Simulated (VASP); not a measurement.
# Li (Im-3m) in VASP: a series of runs

The runs below take Li through single point, relaxation of volume and atoms at fixed shape, with PBE.

Program: VASP 6.6.1. These are calculated values, not measurements. Logs are shortened: lines on timing, memory, paths and dates and some standing lists are left out, and cuts for length are marked.

## (1) The cell of the first run

Symmetry: Im-3m, No. 229, cubic system. The conventional cell has a = 3.433 Å, b = 3.433 Å, c = 3.433 Å, α = 90.00°, β = 90.00°, γ = 90.00°. Li (site symmetry m-3m) has 14 Li at 2.97 to 3.43 Å within 3.9 Å.

## (2) Single point, PBE

INCAR

```
SYSTEM = Li
  PREC = Accurate
  ENCUT = 520
  EDIFF = 1E-6
  ISMEAR = -1
  SIGMA = 0.1
  LREAL = .False.
  LASPH = .True.
  NELM = 100
  ALGO = Normal
  ISIF = 2
  LWAVE = .False.
  LCHARG = .True.
  GGA = PE
  LELF = .True.
  LVHAR = .True.
  NBANDS = 10
```

KPOINTS

```
Automatic mesh
0
Gamma
  12 12 12
  0 0 0
```

POSCAR

```
Li
1.0
    3.4334656069      0.0000000000      0.0000000000
    0.0000000000      3.4334656069      0.0000000000
    0.0000000000      0.0000000000      3.4334656069
Li
2
Direct
    0.0000000000      0.0000000000      0.0000000000
    0.5000000000      0.5000000000      0.5000000000
```

Potentials or basis: VASP PAW PBE potentials, release 64 (Li_sv).

Command:

```console
cat potpaw_PBE.64/Li_sv/POTCAR > POTCAR
mpirun -np 1 vasp_std > vasp.out
```

OUTCAR:

```text
SYSTEM = Li
   PREC = Accurate
   ENCUT = 520
   EDIFF = 1E-6
   ISMEAR = -1
   LREAL = .False.
   LASPH = .True.
   NELM = 100
   ISIF = 2
   GGA = PE

 ion  position               nearest neighbor table
   1  0.000  0.000  0.000-
   2  0.500  0.500  0.500-

  LATTYP: Found a simple cubic cell.
 ALAT       =     3.4334656069

  Lattice vectors:

 A1 = (   3.4334656069,   0.0000000000,   0.0000000000)
 A2 = (   0.0000000000,   3.4334656069,   0.0000000000)
 A3 = (   0.0000000000,   0.0000000000,   3.4334656069)

Analysis of symmetry for initial positions (statically):
=====================================================================
 Subroutine PRICEL returns following result:

  LATTYP: Found a body centered cubic cell.
 ALAT       =     3.4334656069

  Lattice vectors:

 A1 = (   1.7167328035,   1.7167328035,  -1.7167328034)
 A2 = (  -1.7167328035,   1.7167328034,   1.7167328034)
 A3 = (   1.7167328035,  -1.7167328034,   1.7167328035)

   2 primitive cells build up your supercell.

 Routine SETGRP: Setting up the symmetry group for a
 simple cubic supercell.

 Subroutine GETGRP returns: Found 48 space group operations
 (whereof 48 operations were pure point group operations)
 out of a pool of 48 trial point group operations.

The static configuration has the point symmetry O_h .

Analysis of symmetry for dynamics (positions and initial velocities):
=====================================================================
 Subroutine PRICEL returns following result:

  LATTYP: Found a body centered cubic cell.
 ALAT       =     3.4334656069

  Lattice vectors:

 A1 = (   1.7167328035,   1.7167328035,  -1.7167328034)
 A2 = (  -1.7167328035,   1.7167328034,   1.7167328034)
 A3 = (   1.7167328035,  -1.7167328034,   1.7167328035)

   2 primitive cells build up your supercell.

 Routine SETGRP: Setting up the symmetry group for a
 simple cubic supercell.

 Subroutine GETGRP returns: Found 48 space group operations
 (whereof 48 operations were pure point group operations)
 out of a pool of 48 trial point group operations.

The dynamic configuration has the point symmetry O_h .

 Subroutine INISYM returns: Found 48 space group operations
 (whereof 48 operations are pure point group operations),
 and found     2 'primitive' translations

----------------------------------------------------------------------------------------

                                     Primitive cell

  volume of cell :      20.2380

  direct lattice vectors                    reciprocal lattice vectors
     1.716732803  1.716732803 -1.716732803     0.291250915  0.291250915  0.000000000
    -1.716732803  1.716732803  1.716732803    -0.000000000  0.291250915  0.291250915
     1.716732803 -1.716732803  1.716732803     0.291250915  0.000000000  0.291250915

  length of vectors
     2.973468439  2.973468439  2.973468439     0.411890994  0.411890994  0.411890994

  position of ions in fractional coordinates (direct lattice)
     0.000000000  0.000000000  0.000000000

  ion indices of the primitive-cell ions
   primitive index   ion index
                 1           1

----------------------------------------------------------------------------------------

 KPOINTS: Automatic mesh

Automatic generation of k-mesh.
 Grid dimensions read from file:
 generate k-points for:   12   12   12

 Generating k-lattice:

  Cartesian coordinates                     Fractional coordinates (reciprocal lattice)
     0.024270910  0.000000000  0.000000000     0.083333333  0.000000000  0.000000000
     0.000000000  0.024270910  0.000000000     0.000000000  0.083333333  0.000000000
     0.000000000  0.000000000  0.024270910     0.000000000  0.000000000  0.083333333

  Length of vectors
     0.024270910  0.024270910  0.024270910

  Shift w.r.t. Gamma in fractional coordinates (k-lattice)
     0.000000000  0.000000000  0.000000000

 Subroutine IBZKPT returns following result:
 ===========================================

 Found     84 irreducible k-points:

 Following reciprocal coordinates:
            Coordinates               Weight
  0.000000  0.000000  0.000000      1.000000
  0.083333  0.000000  0.000000      6.000000
  0.166667  0.000000  0.000000      6.000000
  0.250000  0.000000  0.000000      6.000000
  0.333333  0.000000  0.000000      6.000000
  0.416667  0.000000  0.000000      6.000000
[... 16 lines left out ...]
  0.333333  0.333333  0.000000     12.000000
  0.416667  0.333333  0.000000     24.000000
 [... further k-points ...]
   k-points           NKPTS =     84   k-points in BZ     NKDIM =     84   number of bands    NBANDS=     10
   number of dos      NEDOS =    301   number of ions     NIONS =      2
   total plane-waves  NPLWV =  21952
   dimension x,y,z NGX =    28 NGY =   28 NGZ =   28
   dimension x,y,z NGXF=    56 NGYF=   56 NGZF=   56
   ions per type =               2
   NGX,Y,Z   is equivalent  to a cutoff of  13.56, 13.56, 13.56 a.u.
   NGXF,Y,Z  is equivalent  to a cutoff of  27.11, 27.11, 27.11 a.u.
 SYSTEM =  Li
   PREC   = accura    normal or accurate (medium, high low for compatibility)
   ISTART =      0    job   : 0-new  1-cont  2-samecut
   ICHARG =      2    charge: 1-file 2-atom 10-const
   ISPIN  =      1    spin polarized calculation?
   LNONCOLLINEAR =      F non collinear calculations
   LSORBIT =      F    spin-orbit coupling
   LASPH  =      T    aspherical Exc in radial PAW
   ENCUT  =  520.0 eV  38.22 Ry    6.18 a.u.   6.38  6.38  6.38*2*pi/ulx,y,z
   NELM   =    100;   NELMIN=  2; NELMDL= -5     # of ELM steps
   EDIFF  = 0.1E-05   stopping-criterion for ELM
   LREAL  =      F    real-space projection
   EDIFFG = 0.1E-04   stopping-criterion for IOM
   NSW    =      0    number of steps for IOM
   IBRION =     -1    ionic relax: 0-MD 1-quasi-New 2-CG
   NFREE  =      0    steps in history (QN), initial steepest desc. (CG)
   ISIF   =      2    stress and relaxation
   ISYM   =      2    0-nonsym 1-usesym 2-fastsym
   POTIM  = 0.5000    time-step for ionic-motion
   TEBEG  =    0.0;   TEEND  =   0.0 temperature during run
   PSTRESS=    0.0 pullay stress
   NELECT =       6.0000    total number of electrons
   NUPDOWN=      -1.0000    fix difference up-down
   EMIN   =  10.00;   EMAX   =-10.00  energy-range for DOS
   EFERMI =   0.00;   METHOD = LEGACY
   ISMEAR =    -1;   SIGMA  =   0.10  broadening in eV -4-tet -1-fermi 0-gaus
   EFERMI_NEDOS =   21; number of points for ismear=-14 and -15
   IALGO  =     38    algorithm
   IMIX   =      4    mixing-type and parameters
     AMIX     =   0.40;   BMIX     =  1.00
     AMIX_MAG =   1.60;   BMIX_MAG =  1.00
  volume/ion in A,a.u.               =      20.24       136.57
  Fermi-wavevector in a.u.,A,eV,Ry     =   0.866415  1.637287 10.213549  0.750675
  Thomas-Fermi vector in A             =   1.984800
   LORBIT       =      0    0 simple, 1 ext, 2 COOP (PROOUT), +10 PAW based schemes
   GGA     = PE    functional components
   LHFCALC =     F    Hartree Fock is set to
   AEXX    =    0.0000 exact exchange contribution
   IVDW    =     0    specifies the selected vdW correction
   LEPSILON=     F    determine dielectric tensor
   LRPA    =     F    only Hartree local field effects (RPA)
 non-spin polarized calculation
  energy-cutoff  :      520.00
  volume of cell :       40.48
 maximum number of plane-waves:      1108
 NGX is ok and might be reduce to    28

 number of electron       6.0000000 magnetization

 Free energy of the ion-electron system (eV)
  ---------------------------------------------------
  ext. energy  EPLUGINS =         0.00000000
  ---------------------------------------------------
  free energy    TOTEN  =        -3.82344510 eV

  energy without entropy =       -3.79045112  energy(sigma->0) =       -3.80694811

 E-fermi :   0.6361     XC(G=0):  -7.0479

 val. band max:        0.6007449392   @ k =   0.5000   0.2500   0.2500
 cond. band min:       0.6557086151   @ k =   0.4167   0.1667   0.0833
 fundamental gap:      0.0549636759
 Fermi energy:         0.6361131516

 k-point     1 :       0.0000    0.0000    0.0000
  band No.  band energies     occupation
      1     -45.8964      2.00000
      2     -45.8633      2.00000
      3      -2.9327      2.00000
      4       6.1564      0.00000
      5       6.1564      0.00000
      6       6.1564      0.00000
      7       8.4104      0.00000
      8       8.4104      0.00000
      9      14.2534      0.00000
     10      15.2514      0.00000

 k-point     2 :       0.0833    0.0000    0.0000
  band No.  band energies     occupation
      1     -45.8957      2.00000
      2     -45.8639      2.00000
      3      -2.8668      2.00000
      4       5.2777      0.00000
      5       6.2415      0.00000
      6       6.2415      0.00000
      7       8.4989      0.00000
      8       9.4093      0.00000
      9      14.4598      0.00000
     10      14.8844      0.00000

 k-point     3 :       0.1667    0.0000    0.0000
  band No.  band energies     occupation
      1     -45.8939      2.00000
      2     -45.8653      2.00000
      3      -2.6693      2.00000
      4       3.9075      0.00000
      5       6.4965      0.00000
      6       6.4965      0.00000
      7       8.7645      0.00000
      8      11.0673      0.00000
      9      13.9206      0.00000
     10      13.9206      0.00000
[... 248 lines left out ...]
 k-point    23 :       0.3333    0.3333    0.0000
  band No.  band energies     occupation
      1     -45.8817      2.00000
      2     -45.8735      2.00000
      3      -0.8472      2.00000
      4       1.5665      0.00018
      5       4.1410      0.00000
      6       6.8873      0.00000
      7       8.8115      0.00000
      8      11.6521      0.00000
      9      12.3168      0.00000
     10      13.0354      0.00000

 k-point    24 :       0.4167    0.3333    0.0000
  band No.  band energies     occupation
      1     -45.8795      2.00000
      2     -45.8752      2.00000
      3      -0.2871      1.99980
      4       1.0447      0.03306
      5       4.3259      0.00000
      6       5.8295      0.00000
      7       9.5114      0.00000
      8      11.1058      0.00000
      9      12.4601      0.00000
     10      12.7921      0.00000

 [... further k-points ...]

------------------------ aborting loop because EDIFF is reached ----------------------------------------

  FORCE on cell =-STRESS in cart. coord.  units (eV):
  Direction    XX          YY          ZZ          XY          YZ          ZX
  --------------------------------------------------------------------------------------
  -------------------------------------------------------------------------------------
  Total       -0.0064053     -0.0064053     -0.0064053      0.0000000      0.0000000      0.0000000
  in kB       -0.2535449     -0.2535449     -0.2535449      0.0000000      0.0000000      0.0000000
  external PRESSURE =      -0.2535449 kB  Pullay stress =       0.0000000 kB

 VOLUME and BASIS-vectors are now :
 -----------------------------------------------------------------------------
  energy-cutoff  :      520.00
  volume of cell :       40.48
      direct lattice vectors                 reciprocal lattice vectors
     3.433465607  0.000000000  0.000000000     0.291250915  0.000000000  0.000000000
     0.000000000  3.433465607  0.000000000     0.000000000  0.291250915  0.000000000
     0.000000000  0.000000000  3.433465607     0.000000000  0.000000000  0.291250915

 POSITION                                       TOTAL-FORCE (eV/Angst)
 -----------------------------------------------------------------------------------
      0.00000      0.00000      0.00000        -0.000000     -0.000000      0.000000
      1.71673      1.71673      1.71673         0.000000      0.000000     -0.000000
 -----------------------------------------------------------------------------------
    total drift:                                0.000000      0.000000      0.000000

  FREE ENERGIE OF THE ION-ELECTRON SYSTEM (eV)
  ---------------------------------------------------
  free  energy   TOTEN  =        -3.8234451047 eV

  energy  without entropy=       -3.7904511174  energy(sigma->0) =       -3.80694811
```

It took 26 s on 1 thread of Intel Xeon 8481C, shared host; peak memory 0.16 GiB.

Results:

```yaml
Free_energy: -3.8234 eV
Band_gap_on_the_k_mesh: zero (bands 3 and 4 overlap by 4.53 eV)
```

Caveat: the cutoff is under 1.25 times the usual one of these potentials, so pressure, stress and relaxed cells hold a basis-set (Pulay) error.

(Continued in part 2 of 2.)

The gap in the log of VASP goes by the Fermi energy; the results here count the filled bands.